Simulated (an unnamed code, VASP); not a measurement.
Nb2B5: VASP beside the unnamed code

```
CELL_PARAMETERS angstrom
0.00000 4.39311 4.39311
4.39311 0.00000 4.39311
4.39311 4.39311 0.00000
ATOMIC_POSITIONS crystal
Nb 0.62500 0.62500 0.62500
Nb 0.12500 0.62500 0.62500
Nb 0.62500 0.62500 0.12500
Nb 0.62500 0.12500 0.62500
B 0.25000 0.25000 0.25000
B 0.00000 0.00000 0.00000
B 0.35873 0.35873 0.35873
B 0.32619 0.89127 0.89127
B 0.35873 0.35873 0.92381
B 0.89127 0.32619 0.89127
B 0.92381 0.35873 0.35873
B 0.89127 0.89127 0.89127
B 0.35873 0.92381 0.35873
B 0.89127 0.89127 0.32619
```

Alike in both runs: task single point; functional PBE; k mesh 4 × 4 × 4; occupations gaussian, width 0.1 eV; collinear spin.

|  | VASP | unnamed code |
| --- | --- | --- |
| version | VASP 6.6.1 | unnamed code |
| potentials or method | VASP PAW PBE potentials, release 64 (Nb_sv, B) | scalar-relativistic, plane waves, PAW |
| plane-wave cutoff (eV) | 520 | 420 |
| valence electrons in the cell | 82 | 82 |

|  | VASP | unnamed code | unnamed code less VASP |
| --- | --- | --- | --- |
| gap on the k mesh at the Fermi level (eV) | none | none | - |
| pressure (GPa) | -0.3 | -0.1 | +0.18 |
| rms of the force components (eV/Å) | 0.008 | 0.002 | -0.0064 |
| net moment per atom (μB) | 0.00 | 0.00 | 0.000 |

Atom by atom the forces differ by 0.006 eV/Å (rms over components). A gap of «none» marks a metal or a gap that the smearing closes. The functional is the same, so the differences come from potentials, cutoffs and numerics. The unnamed code's warnings: seeded moment not kept.

Run times:

- unnamed code: 31 s of wall time on 1 thread of an AMD EPYC (Zen 3), started by `dft run input.yaml --threads 1 --pin off --max-ram 2560MiB --backend cpu --events-out ev --progress --plain --runs-dir out`.

Each run was timed once on a host shared with other jobs, which can slow it. A run may also have computed things that aren't shown. The unnamed code was a development build. These times show the scale of the cost.
